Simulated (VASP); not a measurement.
# MnS (Fm-3m) in VASP: notebook

MnS is run at these levels: PBE; tasks: single point.

All numbers are computed with VASP 6.6.1; they aren't measurements. Logs are shortened: lines on timing, memory, paths and dates and some standing lists are left out, and cuts for length are marked.

### 1 The cell of the first run

It takes space group Fm-3m (No. 225, cubic). The conventional cell has a = 4.723 Å, b = 4.723 Å, c = 4.723 Å, α = 90.00°, β = 90.00°, γ = 90.00°. Within 3.1 Å of Mn (site symmetry m-3m) lie 6 S at 2.36 Å. S (site symmetry m-3m) has 6 Mn at 2.36 Å within 3.1 Å.

### 2 Single point, PBE (volume scaled by 1.020)

Contents of INCAR:

```
SYSTEM = MnS
PREC     = Accurate       ! precision mode
ENCUT    = 520            ! plane-wave cutoff, eV
EDIFF    = 1E-7           ! SCF threshold, eV
ISMEAR   = 0              ! smearing method
SIGMA    = 0.05           ! smearing width, eV
LREAL    = .FALSE.        ! projectors in reciprocal space
LASPH    = .TRUE.         ! aspherical terms in the spheres
NELM     = 100            ! most SCF steps
ALGO     = Normal         ! electronic algorithm
ISIF     = 2              ! what is computed and relaxed
LWAVE    = .FALSE.        ! write WAVECAR
LCHARG   = .TRUE.         ! write CHGCAR
GGA      = PE             ! functional
LELF     = .TRUE.         ! ELF
LVHAR    = .TRUE.       
NBANDS   = 16             ! bands
```

Contents of KPOINTS:

```
Automatic mesh
0
G
  12 12 12
  0 0 0
```

Contents of POSCAR:

```
MnS
1.0
    0.0000000000      2.3615296016      2.3615296016
    2.3615296016      0.0000000000      2.3615296016
    2.3615296016      2.3615296016      0.0000000000
Mn S
1 1
Direct
    0.0000000000      0.0000000000      0.0000000000
    0.5000000000      0.5000000000      0.5000000000
```

Potentials or basis: VASP PAW PBE potentials, release 64 (Mn_pv, S).

Launch:

```console
> cat potpaw_PBE.64/Mn_pv/POTCAR potpaw_PBE.64/S/POTCAR > POTCAR
> mpirun -np 1 vasp_std > vasp.out
```

OUTCAR:

```text
SYSTEM = MnS
   PREC = Accurate
   ENCUT = 520
   EDIFF = 1E-7
   ISMEAR = 0
   LREAL = .FALSE.
   LASPH = .TRUE.
   NELM = 100
   ISIF = 2
   GGA = PE

 ion  position               nearest neighbor table
   1  0.000  0.000  0.000-   2 2.36   2 2.36   2 2.36   2 2.36   2 2.36   2 2.36
   2  0.500  0.500  0.500-   1 2.36   1 2.36   1 2.36   1 2.36   1 2.36   1 2.36

  LATTYP: Found a face centered cubic cell.
 ALAT       =     4.7230592032

  Lattice vectors:

 A1 = (   0.0000000000,   2.3615296016,   2.3615296016)
 A2 = (   2.3615296016,   0.0000000000,   2.3615296016)
 A3 = (   2.3615296016,   2.3615296016,   0.0000000000)

Analysis of symmetry for initial positions (statically):
=====================================================================
 Subroutine PRICEL returns:
 Original cell was already a primitive cell.

 Routine SETGRP: Setting up the symmetry group for a
 face centered cubic supercell.

 Subroutine GETGRP returns: Found 48 space group operations
 (whereof 48 operations were pure point group operations)
 out of a pool of 48 trial point group operations.

The static configuration has the point symmetry O_h .

Analysis of symmetry for dynamics (positions and initial velocities):
=====================================================================
 Subroutine PRICEL returns:
 Original cell was already a primitive cell.

 Routine SETGRP: Setting up the symmetry group for a
 face centered cubic supercell.

 Subroutine GETGRP returns: Found 48 space group operations
 (whereof 48 operations were pure point group operations)
 out of a pool of 48 trial point group operations.

The dynamic configuration has the point symmetry O_h .

 Subroutine INISYM returns: Found 48 space group operations
 (whereof 48 operations are pure point group operations),
 and found     1 'primitive' translations

----------------------------------------------------------------------------------------

                                     Primitive cell

  volume of cell :      26.3397

  direct lattice vectors                    reciprocal lattice vectors
     0.000000000  2.361529602  2.361529602    -0.211727179  0.211727179  0.211727179
     2.361529602  0.000000000  2.361529602     0.211727179 -0.211727179  0.211727179
     2.361529602  2.361529602  0.000000000     0.211727179  0.211727179 -0.211727179

  length of vectors
     3.339707191  3.339707191  3.339707191     0.366722231  0.366722231  0.366722231

  position of ions in fractional coordinates (direct lattice)
     0.000000000  0.000000000  0.000000000
     0.500000000  0.500000000  0.500000000

  ion indices of the primitive-cell ions
   primitive index   ion index
                 1           1
                 2           2

----------------------------------------------------------------------------------------

 KPOINTS: Automatic mesh

Automatic generation of k-mesh.
 Grid dimensions read from file:
 generate k-points for:   12   12   12

 Generating k-lattice:

  Cartesian coordinates                     Fractional coordinates (reciprocal lattice)
    -0.017643932  0.017643932  0.017643932     0.083333333  0.000000000  0.000000000
     0.017643932 -0.017643932  0.017643932     0.000000000  0.083333333  0.000000000
     0.017643932  0.017643932 -0.017643932     0.000000000  0.000000000  0.083333333

  Length of vectors
     0.030560186  0.030560186  0.030560186

  Shift w.r.t. Gamma in fractional coordinates (k-lattice)
     0.000000000  0.000000000  0.000000000

 Subroutine IBZKPT returns following result:
 ===========================================

 Found     72 irreducible k-points:

 Following reciprocal coordinates:
            Coordinates               Weight
  0.000000  0.000000  0.000000      1.000000
  0.083333  0.000000  0.000000      8.000000
  0.166667  0.000000  0.000000      8.000000
  0.250000  0.000000  0.000000      8.000000
  0.333333  0.000000  0.000000      8.000000
  0.416667  0.000000  0.000000      8.000000
[... 16 lines left out ...]
  0.500000  0.166667  0.000000     24.000000
 -0.416667  0.166667  0.000000     24.000000
 [... further k-points ...]
   k-points           NKPTS =     72   k-points in BZ     NKDIM =     72   number of bands    NBANDS=     16
   number of dos      NEDOS =    301   number of ions     NIONS =      2
   total plane-waves  NPLWV =  21952
   dimension x,y,z NGX =    28 NGY =   28 NGZ =   28
   dimension x,y,z NGXF=    56 NGYF=   56 NGZF=   56
   ions per type =               1   1
   NGX,Y,Z   is equivalent  to a cutoff of  13.94, 13.94, 13.94 a.u.
   NGXF,Y,Z  is equivalent  to a cutoff of  27.88, 27.88, 27.88 a.u.
 SYSTEM =  MnS
   PREC   = accura    normal or accurate (medium, high low for compatibility)
   ISTART =      0    job   : 0-new  1-cont  2-samecut
   ICHARG =      2    charge: 1-file 2-atom 10-const
   ISPIN  =      1    spin polarized calculation?
   LNONCOLLINEAR =      F non collinear calculations
   LSORBIT =      F    spin-orbit coupling
   LASPH  =      T    aspherical Exc in radial PAW
   ENCUT  =  520.0 eV  38.22 Ry    6.18 a.u.   6.21  6.21  6.21*2*pi/ulx,y,z
   NELM   =    100;   NELMIN=  2; NELMDL= -5     # of ELM steps
   EDIFF  = 0.1E-06   stopping-criterion for ELM
   LREAL  =      F    real-space projection
   EDIFFG = 0.1E-05   stopping-criterion for IOM
   NSW    =      0    number of steps for IOM
   IBRION =     -1    ionic relax: 0-MD 1-quasi-New 2-CG
   NFREE  =      0    steps in history (QN), initial steepest desc. (CG)
   ISIF   =      2    stress and relaxation
   ISYM   =      2    0-nonsym 1-usesym 2-fastsym
   POTIM  = 0.5000    time-step for ionic-motion
   TEBEG  =    0.0;   TEEND  =   0.0 temperature during run
   PSTRESS=    0.0 pullay stress
   NELECT =      19.0000    total number of electrons
   NUPDOWN=      -1.0000    fix difference up-down
   EMIN   =  10.00;   EMAX   =-10.00  energy-range for DOS
   EFERMI =   0.00;   METHOD = LEGACY
   ISMEAR =     0;   SIGMA  =   0.05  broadening in eV -4-tet -1-fermi 0-gaus
   EFERMI_NEDOS =   21; number of points for ismear=-14 and -15
   IALGO  =     38    algorithm
   IMIX   =      4    mixing-type and parameters
     AMIX     =   0.40;   BMIX     =  1.00
     AMIX_MAG =   1.60;   BMIX_MAG =  1.00
  volume/ion in A,a.u.               =      13.17        88.87
  Fermi-wavevector in a.u.,A,eV,Ry     =   1.468214  2.774522 29.329423  2.155652
  Thomas-Fermi vector in A             =   2.583738
   LORBIT       =      0    0 simple, 1 ext, 2 COOP (PROOUT), +10 PAW based schemes
   GGA     = PE    functional components
   LHFCALC =     F    Hartree Fock is set to
   AEXX    =    0.0000 exact exchange contribution
   IVDW    =     0    specifies the selected vdW correction
   LEPSILON=     F    determine dielectric tensor
   LRPA    =     F    only Hartree local field effects (RPA)
 non-spin polarized calculation
 Gauss-broadening in eV      SIGMA  =   0.05
  energy-cutoff  :      520.00
  volume of cell :       26.34
 maximum number of plane-waves:       725
 NGX is ok and might be reduce to    28
   NGX = 13   NGY = 13   NGZ = 13

 number of electron      18.9999991 magnetization

 Free energy of the ion-electron system (eV)
  ---------------------------------------------------
  ext. energy  EPLUGINS =         0.00000000
  ---------------------------------------------------
  free energy    TOTEN  =       -12.81905418 eV

  energy without entropy =      -12.80579922  energy(sigma->0) =      -12.81242670

 E-fermi :   9.7306     XC(G=0): -12.2380

 val. band max:        9.7298876672   @ k =  -0.3333   0.1667   0.0000
 cond. band min:       9.7313958346   @ k =   0.5000   0.5000   0.0000
 fundamental gap:      0.0015081674
 Fermi energy:         9.7306272938

 k-point     1 :       0.0000    0.0000    0.0000
  band No.  band energies     occupation
      1     -38.2069      2.00000
      2     -38.2069      2.00000
      3     -38.2069      2.00000
      4      -6.6137      2.00000
      5       7.9634      2.00000
      6       7.9634      2.00000
[... 8 lines left out ...]
     15      20.1035      0.00000
     16      20.1035      0.00000

 k-point     2 :       0.0833    0.0000    0.0000
  band No.  band energies     occupation
      1     -38.2096      2.00000
      2     -38.2073      2.00000
      3     -38.2073      2.00000
      4      -6.5097      2.00000
      5       6.9882      2.00000
      6       7.1638      2.00000
[... 8 lines left out ...]
     15      20.0654      0.00000
     16      20.0654      0.00000

 k-point     3 :       0.1667    0.0000    0.0000
  band No.  band energies     occupation
      1     -38.2169      2.00000
      2     -38.2082      2.00000
      3     -38.2082      2.00000
      4      -6.2077      2.00000
      5       5.5967      2.00000
      6       6.3606      2.00000
[... 8 lines left out ...]
     15      19.7132      0.00000
     16      19.7132      0.00000

 k-point     4 :       0.2500    0.0000    0.0000
  band No.  band energies     occupation
      1     -38.2268      2.00000
      2     -38.2095      2.00000
      3     -38.2095      2.00000
      4      -5.7401      2.00000
      5       4.1194      2.00000
      6       5.7060      2.00000
[... 8 lines left out ...]
     15      18.7328      0.00000
     16      19.4564      0.00000
[... 324 lines left out ...]
 k-point    22 :       0.4167    0.1667    0.0000
  band No.  band energies     occupation
      1     -38.2379      2.00000
      2     -38.2156      2.00000
      3     -38.2145      2.00000
      4      -4.8182      2.00000
      5       2.5812      2.00000
      6       4.6849      2.00000
[... 8 lines left out ...]
     15      18.8922      0.00000
     16      19.5344      0.00000

 k-point    23 :       0.5000    0.1667    0.0000
  band No.  band energies     occupation
      1     -38.2423      2.00000
      2     -38.2177      2.00000
      3     -38.2145      2.00000
      4      -4.4435      2.00000
      5       1.9635      2.00000
      6       4.4033      2.00000
[... 8 lines left out ...]
     15      18.2442      0.00000
     16      20.3010      0.00000

 k-point    24 :      -0.4167    0.1667    0.0000
  band No.  band energies     occupation
      1     -38.2427      2.00000
      2     -38.2190      2.00000
      3     -38.2136      2.00000
      4      -4.3734      2.00000
      5       1.8518      2.00000
      6       4.3590      2.00000
[... 8 lines left out ...]
     15      17.7208      0.00000
     16      20.7682      0.00000

 [... further k-points ...]

------------------------ aborting loop because EDIFF is reached ----------------------------------------

  FORCE on cell =-STRESS in cart. coord.  units (eV):
  Direction    XX          YY          ZZ          XY          YZ          ZX
  --------------------------------------------------------------------------------------
  -------------------------------------------------------------------------------------
  Total       -0.4674433     -0.4674433     -0.4674433      0.0000000      0.0000000     -0.0000000
  in kB      -28.4334382    -28.4334382    -28.4334382      0.0000000      0.0000000     -0.0000000
  external PRESSURE =     -28.4334382 kB  Pullay stress =       0.0000000 kB

 VOLUME and BASIS-vectors are now :
 -----------------------------------------------------------------------------
  energy-cutoff  :      520.00
  volume of cell :       26.34
      direct lattice vectors                 reciprocal lattice vectors
     0.000000000  2.361529602  2.361529602    -0.211727179  0.211727179  0.211727179
     2.361529602  0.000000000  2.361529602     0.211727179 -0.211727179  0.211727179
     2.361529602  2.361529602  0.000000000     0.211727179  0.211727179 -0.211727179

 POSITION                                       TOTAL-FORCE (eV/Angst)
 -----------------------------------------------------------------------------------
      0.00000      0.00000      0.00000         0.000000      0.000000      0.000000
      2.36153      2.36153      2.36153        -0.000000     -0.000000     -0.000000
 -----------------------------------------------------------------------------------
    total drift:                               -0.000000      0.000000      0.000000

  FREE ENERGIE OF THE ION-ELECTRON SYSTEM (eV)
  ---------------------------------------------------
  free  energy   TOTEN  =       -12.8190541757 eV

  energy  without entropy=      -12.8057992172  energy(sigma->0) =      -12.81242670
```

Wall time 27 s (1 thread of Intel Xeon Platinum 8488C (Sapphire Rapids), shared host); peak memory 0.17 GiB.

Results:

```yaml
Free_energy: -12.8191 eV
Pressure: -2.8 GPa
```

Caveat: the run has no spin polarisation; semilocal functionals often make such compounds metallic where correlation or magnetic order opens a gap, which also shifts bond lengths. Spin polarisation is off, so any magnetic state and its effect on volume and gap are missing.

### 3 Single point, PBE (volume scaled by 1.040)

Contents of INCAR:

```
  ALGO = Normal
  EDIFF = 1E-6
  ENCUT = 520
  GGA = PE
  ISIF = 2
  ISMEAR = 0
  LASPH = T
  LCHARG = T
  LELF = T
  LREAL = F
  LVHAR = T
  LWAVE = F
  NBANDS = 16
  NELM = 80
  PREC = Accurate
  SIGMA = 0.05
```

Contents of KPOINTS:

```
k-points
0
Gamma
  12 12 12
```

Contents of POSCAR:

```
MnS
1.0
    0.0000000000      2.3768646391      2.3768646391
    2.3768646391      0.0000000000      2.3768646391
    2.3768646391      2.3768646391      0.0000000000
Mn S
1 1
Direct
    0.0000000000      0.0000000000      0.0000000000
    0.5000000000      0.5000000000      0.5000000000
```

Potentials or basis: VASP PAW PBE potentials, release 64 (Mn_pv, S).

Launch:

```console
> cat potpaw_PBE.64/Mn_pv/POTCAR potpaw_PBE.64/S/POTCAR > POTCAR
> mpirun -np 1 vasp_std > vasp.out
```

Wall time 26 s (1 thread of Intel Xeon Platinum 8488C (Sapphire Rapids), shared host); peak memory 0.17 GiB.

The run converged. Its results:

| Property | Result |
| --- | --- |
| Free energy | -12.8058 eV |
| Pressure | -5.3 GPa |

Levels at points of the mesh, in eV from the Fermi level:
| k point | band 6 | band 7 | band 8 | band 9 | band 10 | band 11 | band 12 | band 13 |
| --- | --- | --- | --- | --- | --- | --- | --- | --- |
| (0.00, 0.00, 0.00) | -1.77 | -1.77 | -1.55 | -1.55 | -1.55 | -1.40 | -1.40 | 5.03 |
| (0.50, 0.00, 0.00) | -4.81 | -4.81 | -0.30 | -0.30 | 0.14 | 3.15 | 3.15 | 3.67 |
| (0.50, 0.50, 0.00) | -3.86 | -3.86 | -2.87 | -0.85 | 0.00 | 0.00 | 0.62 | 2.86 |

Caveat: the run has no spin polarisation; semilocal functionals often make such compounds metallic where correlation or magnetic order opens a gap, which also shifts bond lengths.
